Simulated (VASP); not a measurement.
# Ir (P6_3/mmc) in VASP: notebook, part 2 of 2

VASP 6.6.1.

### 5 Single point, LDA

This run uses another cell than the first one, of 14.35 Å³/atom.

File INCAR:

```
PREC     = Accurate       # precision mode
ENCUT    = 520            # plane-wave cutoff, eV
EDIFF    = 1E-7           # SCF threshold, eV
ISMEAR   = 0              # smearing method
SIGMA    = 0.15           # smearing width, eV
LREAL    = F              # projectors in reciprocal space
LASPH    = T              # aspherical terms in the spheres
NELM     = 80             # most SCF steps
ALGO     = Normal         # electronic algorithm
ISIF     = 2              # what is computed and relaxed
LWAVE    = F              # write WAVECAR
LCHARG   = F              # write CHGCAR
GGA      = CA             # functional
NBANDS   = 16             # bands
```

File KPOINTS:

```
regular mesh
0
Gamma
  18 18 10
```

File POSCAR:

```
Ir
1.0
    2.6782000000      0.0000000000      0.0000000000
   -1.3391000000      2.3193892364      0.0000000000
    0.0000000000      0.0000000000      4.6202000000
Ir
2
Direct
    0.6666666667      0.3333333333      0.7500000000
    0.3333333333      0.6666666667      0.2500000000
```

Potentials or basis: VASP PAW LDA potentials, release 64 (Ir).

Started as:

```
$ cat potpaw_LDA.64/Ir/POTCAR > POTCAR
$ mpirun -np 1 vasp_std > vasp.out
```

OUTCAR:

```text
PREC = Accurate
   ENCUT = 520
   EDIFF = 1E-7
   ISMEAR = 0
   LREAL = F
   LASPH = T
   NELM = 80
   ISIF = 2
   GGA = CA

 ion  position               nearest neighbor table
   1  0.667  0.333  0.750-   2 2.78   2 2.78   2 2.78   2 2.78   2 2.78   2 2.78
   2  0.333  0.667  0.250-   1 2.78   1 2.78   1 2.78   1 2.78   1 2.78   1 2.78

  LATTYP: Found a hexagonal cell.
 ALAT       =     2.6782000000
 C/A-ratio  =     1.7251138825

  Lattice vectors:

 A1 = (   2.6782000000,   0.0000000000,   0.0000000000)
 A2 = (  -1.3391000000,   2.3193892364,   0.0000000000)
 A3 = (   0.0000000000,   0.0000000000,   4.6202000000)

Analysis of symmetry for initial positions (statically):
=====================================================================
 Subroutine PRICEL returns:
 Original cell was already a primitive cell.

 Routine SETGRP: Setting up the symmetry group for a
 hexagonal supercell.

 Subroutine GETGRP returns: Found 24 space group operations
 (whereof 12 operations were pure point group operations)
 out of a pool of 24 trial point group operations.

The static configuration has the point symmetry D_3d.
 The point group associated with its full space group is D_6h.

Analysis of symmetry for dynamics (positions and initial velocities):
=====================================================================
 Subroutine PRICEL returns:
 Original cell was already a primitive cell.

 Routine SETGRP: Setting up the symmetry group for a
 hexagonal supercell.

 Subroutine GETGRP returns: Found 24 space group operations
 (whereof 12 operations were pure point group operations)
 out of a pool of 24 trial point group operations.

The dynamic configuration has the point symmetry D_3d.
 The point group associated with its full space group is D_6h.

 Subroutine INISYM returns: Found 24 space group operations
 (whereof 12 operations are pure point group operations),
 and found     1 'primitive' translations

----------------------------------------------------------------------------------------

                                     Primitive cell

  volume of cell :      28.6997

  direct lattice vectors                    reciprocal lattice vectors
     2.678200000  0.000000000  0.000000000     0.373385109  0.215573993  0.000000000
    -1.339100000  2.319389236  0.000000000     0.000000000  0.431147987  0.000000000
     0.000000000  0.000000000  4.620200000     0.000000000  0.000000000  0.216440847

  length of vectors
     2.678200000  2.678200000  4.620200000     0.431147987  0.431147987  0.216440847

  position of ions in fractional coordinates (direct lattice)
     0.666666667  0.333333333  0.750000000
     0.333333333  0.666666667  0.250000000

  ion indices of the primitive-cell ions
   primitive index   ion index
                 1           1
                 2           2

----------------------------------------------------------------------------------------

 KPOINTS: regular mesh

Automatic generation of k-mesh.
 Grid dimensions read from file:
 generate k-points for:   18   18   10

 Generating k-lattice:

  Cartesian coordinates                     Fractional coordinates (reciprocal lattice)
     0.020743617  0.011976333  0.000000000     0.055555556 -0.000000000  0.000000000
     0.000000000  0.023952666  0.000000000     0.000000000  0.055555556  0.000000000
     0.000000000  0.000000000  0.021644085     0.000000000  0.000000000  0.100000000

  Length of vectors
     0.023952666  0.023952666  0.021644085

  Shift w.r.t. Gamma in fractional coordinates (k-lattice)
     0.000000000  0.000000000  0.000000000

 Subroutine IBZKPT returns following result:
 ===========================================

 Found    222 irreducible k-points:

 Following reciprocal coordinates:
            Coordinates               Weight
  0.000000  0.000000  0.000000      1.000000
  0.055556  0.000000  0.000000      6.000000
  0.111111  0.000000  0.000000      6.000000
  0.166667  0.000000  0.000000      6.000000
  0.222222  0.000000  0.000000      6.000000
  0.277778  0.000000  0.000000      6.000000
[... 16 lines left out ...]
  0.333333  0.111111  0.000000     12.000000
  0.388889  0.111111  0.000000     12.000000
 [... further k-points ...]
   k-points           NKPTS =    222   k-points in BZ     NKDIM =    222   number of bands    NBANDS=     16
   number of dos      NEDOS =    301   number of ions     NIONS =      2
   total plane-waves  NPLWV =  14400
   dimension x,y,z NGX =    20 NGY =   20 NGZ =   36
   dimension x,y,z NGXF=    40 NGYF=   40 NGZF=   72
   ions per type =               2
   NGX,Y,Z   is equivalent  to a cutoff of  12.41, 12.41, 12.95 a.u.
   NGXF,Y,Z  is equivalent  to a cutoff of  24.83, 24.83, 25.91 a.u.
 SYSTEM =  unknown system
   PREC   = accura    normal or accurate (medium, high low for compatibility)
   ISTART =      0    job   : 0-new  1-cont  2-samecut
   ICHARG =      2    charge: 1-file 2-atom 10-const
   ISPIN  =      1    spin polarized calculation?
   LNONCOLLINEAR =      F non collinear calculations
   LSORBIT =      F    spin-orbit coupling
   LASPH  =      T    aspherical Exc in radial PAW
   ENCUT  =  520.0 eV  38.22 Ry    6.18 a.u.   4.98  4.98  8.59*2*pi/ulx,y,z
   NELM   =     80;   NELMIN=  2; NELMDL= -5     # of ELM steps
   EDIFF  = 0.1E-06   stopping-criterion for ELM
   LREAL  =      F    real-space projection
   EDIFFG = 0.1E-05   stopping-criterion for IOM
   NSW    =      0    number of steps for IOM
   IBRION =     -1    ionic relax: 0-MD 1-quasi-New 2-CG
   NFREE  =      0    steps in history (QN), initial steepest desc. (CG)
   ISIF   =      2    stress and relaxation
   ISYM   =      2    0-nonsym 1-usesym 2-fastsym
   POTIM  = 0.5000    time-step for ionic-motion
   TEBEG  =    0.0;   TEEND  =   0.0 temperature during run
   PSTRESS=    0.0 pullay stress
   NELECT =      18.0000    total number of electrons
   NUPDOWN=      -1.0000    fix difference up-down
   EMIN   =  10.00;   EMAX   =-10.00  energy-range for DOS
   EFERMI =   0.00;   METHOD = LEGACY
   ISMEAR =     0;   SIGMA  =   0.15  broadening in eV -4-tet -1-fermi 0-gaus
   EFERMI_NEDOS =   21; number of points for ismear=-14 and -15
   IALGO  =     38    algorithm
   IMIX   =      4    mixing-type and parameters
     AMIX     =   0.40;   BMIX     =  1.00
     AMIX_MAG =   1.60;   BMIX_MAG =  1.00
  volume/ion in A,a.u.               =      14.35        96.84
  Fermi-wavevector in a.u.,A,eV,Ry     =   1.401328  2.648126 26.718042  1.963721
  Thomas-Fermi vector in A             =   2.524200
   LORBIT       =      0    0 simple, 1 ext, 2 COOP (PROOUT), +10 PAW based schemes
   GGA     = CA    functional components
   LHFCALC =     F    Hartree Fock is set to
   AEXX    =    0.0000 exact exchange contribution
   IVDW    =     0    specifies the selected vdW correction
   LEPSILON=     F    determine dielectric tensor
   LRPA    =     F    only Hartree local field effects (RPA)
 non-spin polarized calculation
 Gauss-broadening in eV      SIGMA  =   0.15
  energy-cutoff  :      520.00
  volume of cell :       28.70
 maximum number of plane-waves:       792
 NGX is ok and might be reduce to    20

 number of electron      18.0000000 magnetization

 Free energy of the ion-electron system (eV)
  ---------------------------------------------------
  ext. energy  EPLUGINS =         0.00000000
  ---------------------------------------------------
  free energy    TOTEN  =       -20.40594840 eV

  energy without entropy =      -20.37968672  energy(sigma->0) =      -20.39281756

 E-fermi :  10.0921     XC(G=0): -14.0535

 val. band max:       10.0915612944   @ k =   0.2778   0.1111   0.0000
 cond. band min:      10.0922829447   @ k =   0.3889   0.1667   0.2000
 fundamental gap:      0.0007216503
 Fermi energy:        10.0920765347

 k-point     1 :       0.0000    0.0000    0.0000
  band No.  band energies     occupation
      1      -0.8923      2.00000
      2       1.9417      2.00000
      3       5.6848      2.00000
      4       6.3971      2.00000
      5       6.3971      2.00000
      6       6.9059      2.00000
[... 8 lines left out ...]
     15      25.6847      0.00000
     16      27.4344      0.00000
[... 419 lines left out ...]
 k-point    24 :       0.3889    0.1111    0.0000
  band No.  band energies     occupation
      1       3.0377      2.00000
      2       3.1606      2.00000
      3       3.5110      2.00000
      4       6.2193      2.00000
      5       6.3844      2.00000
      6       6.5543      2.00000
[... 8 lines left out ...]
     15      20.5502      0.00000
     16      23.5488      0.00000

 [... further k-points ...]
[... 5 lines left out ...]
  --------------------------------------------------------------------------------------
  -------------------------------------------------------------------------------------
  Total       -0.1351539     -0.1351539     -4.0900867     -0.0000000      0.0000000      0.0000000
  in kB       -7.5450440     -7.5450440   -228.3314205     -0.0000000      0.0000000      0.0000000
  external PRESSURE =     -81.1405028 kB  Pullay stress =       0.0000000 kB

 VOLUME and BASIS-vectors are now :
 -----------------------------------------------------------------------------
  energy-cutoff  :      520.00
  volume of cell :       28.70
      direct lattice vectors                 reciprocal lattice vectors
     2.678200000  0.000000000  0.000000000     0.373385109  0.215573993  0.000000000
    -1.339100000  2.319389236  0.000000000     0.000000000  0.431147987  0.000000000
     0.000000000  0.000000000  4.620200000     0.000000000  0.000000000  0.216440847

 POSITION                                       TOTAL-FORCE (eV/Angst)
 -----------------------------------------------------------------------------------
      1.33910      0.77313      3.46515         0.000000      0.000000      0.000000
     -0.00000      1.54626      1.15505        -0.000000     -0.000000      0.000000
 -----------------------------------------------------------------------------------
    total drift:                               -0.000000      0.000000     -0.000000

  FREE ENERGIE OF THE ION-ELECTRON SYSTEM (eV)
  ---------------------------------------------------
  free  energy   TOTEN  =       -20.4059484044 eV

  energy  without entropy=      -20.3796867179  energy(sigma->0) =      -20.39281756
```

Run time: 40 s. Hardware: 1 thread of Intel Xeon 6975P-C (Granite Rapids), shared host; peak memory 0.2 GiB.

Results:

```yaml
Free_energy: -20.4059 eV
Pressure: -8.1 GPa
Band_gap_on_the_k_mesh: zero (bands 9 and 10 overlap by 3.64 eV)
```

Stress tensor (GPa, compression positive):
```
 -0.75   0.00   0.00
  0.00  -0.75   0.00
  0.00   0.00 -22.83
```

Levels at points of the mesh, in eV from the Fermi level:
| k point | band 6 | band 7 | band 8 | band 9 | band 10 | band 11 | band 12 | band 13 |
| --- | --- | --- | --- | --- | --- | --- | --- | --- |
| (0.00, 0.00, 0.00) | -3.19 | -3.19 | -1.74 | -1.74 | -1.23 | 0.40 | 0.40 | 6.18 |
| (0.50, 0.00, 0.00) | -3.17 | -3.04 | 0.78 | 1.19 | 1.48 | 3.13 | 4.67 | 8.23 |
| (0.00, 0.00, 0.50) | -3.70 | -3.70 | -3.70 | -0.33 | -0.33 | -0.33 | -0.33 | 13.00 |
| (0.50, 0.00, 0.50) | -1.76 | -0.81 | -0.81 | 1.35 | 1.35 | 2.07 | 2.07 | 7.92 |

Caveat: the stress differs along the axes, from -23 to -1 GPa; spin-orbit coupling is left out, which moves the levels of the heavy elements.

### 6 Single point, LDA

This run uses another cell than the first one, of 14.27 Å³/atom.

File INCAR:

```
SYSTEM = Ir
PREC = Accurate
ENCUT = 520
EDIFF = 1E-6
ISMEAR = 0
SIGMA = 0.15
LREAL = .False.
LASPH = .True.
NELM = 100
ALGO = Fast
ISIF = 2
LWAVE = .False.
LCHARG = .False.
GGA = CA
NBANDS = 16
```

File KPOINTS:

```
Automatic mesh
0
Gamma
  18 18 10
  0 0 0
```

File POSCAR:

```
Ir
1.0
    2.7052421931      0.0000000000      0.0000000000
   -1.3526210966      2.3428084626      0.0000000000
    0.0000000000      0.0000000000      4.5032000000
Ir
2
Direct
    0.6666666667      0.3333333333      0.7500000000
    0.3333333333      0.6666666667      0.2500000000
```

Potentials or basis: VASP PAW LDA potentials, release 64 (Ir).

Started as:

```
$ cat potpaw_LDA.64/Ir/POTCAR > POTCAR
$ mpirun -np 1 vasp_std > vasp.out
```

Wall time 58 s (1 thread of Intel Xeon 6975P-C (Granite Rapids), shared host); peak memory 0.2 GiB.

Results (log left out):

```
Free energy            : -20.4814 eV
Pressure               : -7.3 GPa
Band gap on the k mesh : zero (bands 9 and 10 overlap by 3.45 eV)
```

Stress tensor (GPa, compression positive):
```
 -4.03   0.00   0.00
  0.00  -4.03   0.00
  0.00   0.00 -13.82
```

Levels at points of the mesh, in eV from the Fermi level:
| k point | band 5 | band 6 | band 7 | band 8 | band 9 | band 10 | band 11 | band 12 | band 13 | band 14 |
| --- | --- | --- | --- | --- | --- | --- | --- | --- | --- | --- |
| (0.00, 0.00, 0.00) | -3.78 | -3.19 | -3.19 | -2.12 | -2.12 | -0.98 | 0.32 | 0.32 | 6.67 | 14.46 |
| (0.50, 0.00, 0.00) | -3.66 | -3.27 | -3.09 | 0.88 | 0.91 | 1.27 | 3.04 | 4.53 | 8.20 | 10.02 |
| (0.00, 0.00, 0.50) | -3.85 | -3.85 | -3.85 | -3.85 | -0.43 | -0.43 | -0.43 | -0.43 | 13.48 | 13.48 |
| (0.50, 0.00, 0.50) | -1.98 | -1.98 | -0.90 | -0.90 | 1.12 | 1.12 | 2.06 | 2.06 | 7.75 | 7.75 |

Caveat: the stress differs along the axes, from -14 to -4 GPa; spin-orbit coupling is left out, which moves the levels of the heavy elements.

### 7 The runs side by side

```tsv
cell	gap on the mesh (eV)	pressure (GPa)
a = 2.895, b = 2.895, c = 4.459 Å, angles 90.0, 90.0, 120.0°, 2 atoms	none	-39.0
a = 2.895, b = 2.895, c = 4.532 Å, angles 90.0, 90.0, 120.0°, 2 atoms	none	-42.1
a = 2.895, b = 2.895, c = 4.606 Å, angles 90.0, 90.0, 120.0°, 2 atoms	none	-44.8
a = 2.678, b = 2.678, c = 4.620 Å, angles 90.0, 90.0, 120.0°, 2 atoms	none	-8.1
a = 2.705, b = 2.705, c = 4.503 Å, angles 90.0, 90.0, 120.0°, 2 atoms	none	-7.3
```

Alike in all rows: task single point; level LDA; potentials or basis VASP PAW LDA potentials, release 64 (Ir); no spin polarisation; k mesh 18 × 18 × 10; cutoff (eV) 520; smearing gaussian 0.15 eV.

Caveats: spin-orbit coupling is left out, which moves the levels of the heavy elements; the stress differs along the axes, from -42 to -33 GPa (at least some runs); the stress differs along the axes, from -44 to -39 GPa (at least some runs); the cell stands under tension (at least some runs); the stress differs along the axes, from -23 to -1 GPa (at least some runs); the stress differs along the axes, from -14 to -4 GPa (at least some runs).

Absolute energies hang on the potentials; compare differences alone.
